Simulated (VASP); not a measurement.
Here is a VASP 6.6.1 calculation.

POSCAR

```
KBr
1.0
    3.9763218101      0.0000000000      0.0000000000
    0.0000000000      3.9763218101      0.0000000000
    0.0000000000      0.0000000000      3.9763218101
K Br
1 1
Direct
    0.0000000000      0.0000000000      0.0000000000
    0.5000000000      0.5000000000      0.5000000000
```

File INCAR.step1:

```
SYSTEM = KBr
  PREC = Accurate
  ENCUT = 500
  EDIFF = 1E-8
  ISMEAR = 0
  SIGMA = 0.01
  LREAL = .FALSE.
  LASPH = .TRUE.
  NELM = 80
  ALGO = Normal
  LWAVE = .TRUE.
  LCHARG = .FALSE.
  METAGGA = R2SCAN
  LMIXTAU = .TRUE.
```

Contents of INCAR.step2:

```
SYSTEM = KBr
  PREC = Accurate
  ENCUT = 500
  EDIFF = 1E-8
  ISMEAR = 0
  SIGMA = 0.01
  LREAL = .FALSE.
  LASPH = .TRUE.
  NELM = 1
  ALGO = Exact
  LWAVE = .TRUE.
  LCHARG = .FALSE.
  METAGGA = R2SCAN
  LMIXTAU = .TRUE.
  NBANDS = 244
  LOPTICS = .TRUE.
  ISTART = 1
```

The input INCAR.step3:

```
SYSTEM = KBr
  PREC = Accurate
  ENCUT = 500
  EDIFF = 1E-8
  ISMEAR = 0
  SIGMA = 0.01
  LREAL = .FALSE.
  LASPH = .TRUE.
  ALGO = EVGW0
  LWAVE = .FALSE.
  LCHARG = .FALSE.
  METAGGA = R2SCAN
  LMIXTAU = .TRUE.
  NELMGW = 1
  NBANDS = 244
  ENCUTGW = 140.0
  NOMEGA = 96
  PRECFOCK = Fast
  ISTART = 1
  NBANDSGW = 16
  OMEGAMAX = 20
```

Contents of KPOINTS:

```
Automatic mesh
0
G
  4 4 4
  0 0 0
```

Potentials or basis: VASP PAW PBE potentials, release 64 (K_sv_GW, Br_GW).

Run with:

```console
$ cat potpaw_PBE.64/K_sv_GW/POTCAR potpaw_PBE.64/Br_GW/POTCAR > POTCAR
$ cp INCAR.step1 INCAR
$ mpirun -np 1 vasp_std > vasp.out
$ cp INCAR.step2 INCAR
$ mpirun -np 1 vasp_std > vasp.out
$ cp INCAR.step3 INCAR
$ mpirun -np 1 vasp_std > vasp.out
```

Estimate the quasiparticle gap.

6.73 eV.

Predict the least direct quasiparticle gap.

7.04 eV.

What does it give for the least direct gap of the starting levels on the mesh?

5.04 eV.

Caveat: the k points lie up to 0.40 Å⁻¹ apart; bands, screening cutoff and mesh are small and nothing is extrapolated, so the quasiparticle values aren't converged; the structure was generated, so it needn't be the stable form of KBr.

The VASP run behind this (2 atoms in its input) needed 5.4 min of wall time on one MPI rank of AMD EPYC 9R45 (Zen 5). The host was shared, so the time is rough.
